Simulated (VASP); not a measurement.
Crystal: HoS4.

```
CELL_PARAMETERS angstrom
5.06658 0.00000 0.00000
0.00000 5.06658 0.00000
0.00000 0.00000 5.06658
ATOMIC_POSITIONS crystal
Ho 0.00000 0.00000 0.00000
S 0.25000 0.25000 0.25000
S 0.75000 0.75000 0.25000
S 0.25000 0.75000 0.75000
S 0.75000 0.25000 0.75000
```

The cell was generated, and may not be a known phase.

```yaml
Program: VASP 6.6.1
Task: relaxation of cell and atoms
Functional: PBE
Potentials_or_basis: VASP PAW PBE potentials, release 64 (Ho_3, S), 4f in core
Cutoff: 500 eV
k_mesh: 4 × 4 × 4
Occupations: gaussian, width 0.1 eV
Spin: no spin polarisation
```

At the start: pressure 17.3 GPa; volume 26.01 Å³/atom.

Question: How do energy, volume and symmetry change on relaxing?

Answer: Over 18 steps the energy falls by 1014.2 meV/atom and the volume is 22.74 Å³/atom (-12.6 %); space group P-43m (No. 215, to 0.1 Å) before and after.

The path:
```csv
step,energy change (eV),largest force (eV/Å),pressure (GPa),volume (Å³)
1,0.0000,5.9816,17.27,130.06
2,-2.4368,0.7186,-6.82,190.32
3,-3.3525,0.5950,-2.69,164.26
4,-3.3569,0.6971,-2.35,163.04
5,-3.3571,0.7609,-2.13,162.30
6,-3.5887,0.8751,-2.13,154.33
7,-4.3251,1.2843,-1.20,132.01
8,-4.3259,0.3325,14.13,94.04
9,-4.6742,1.5349,1.58,117.84
10,-4.8265,1.1573,5.82,105.49
11,-4.9064,0.5455,5.63,104.39
12,-4.9140,0.2650,5.65,103.93
13,-4.9847,0.2114,4.03,106.31
14,-5.0699,0.0758,0.38,112.88
15,-5.0708,0.0620,0.05,113.60
16,-5.0708,0.0580,-0.05,113.80
17,-5.0710,0.0444,-0.05,113.78
18,-5.0712,0.0043,-0.06,113.71
```

Final structure:
```
CELL_PARAMETERS angstrom
4.84464 0.00000 0.00000
0.00000 4.84464 0.00000
0.00000 0.00000 4.84464
ATOMIC_POSITIONS crystal
Ho 0.00000 0.00000 0.00000
S 0.30891 0.30891 0.30891
S 0.69109 0.69109 0.30891
S 0.30891 0.69109 0.69109
S 0.69109 0.30891 0.69109
```

Caveat: an odd number of electrons without spin polarisation forces a metal; a magnetic or distorted state may lie lower; the run has no spin polarisation.

The PBE cell relaxation behind this (5 atoms in its input) took 6.2 min of wall time on one MPI rank of Intel Xeon Platinum 8375C (Ice Lake). Launch command: `mpirun -np 1 vasp_std > vasp.out`. The host was shared, so the time is rough.
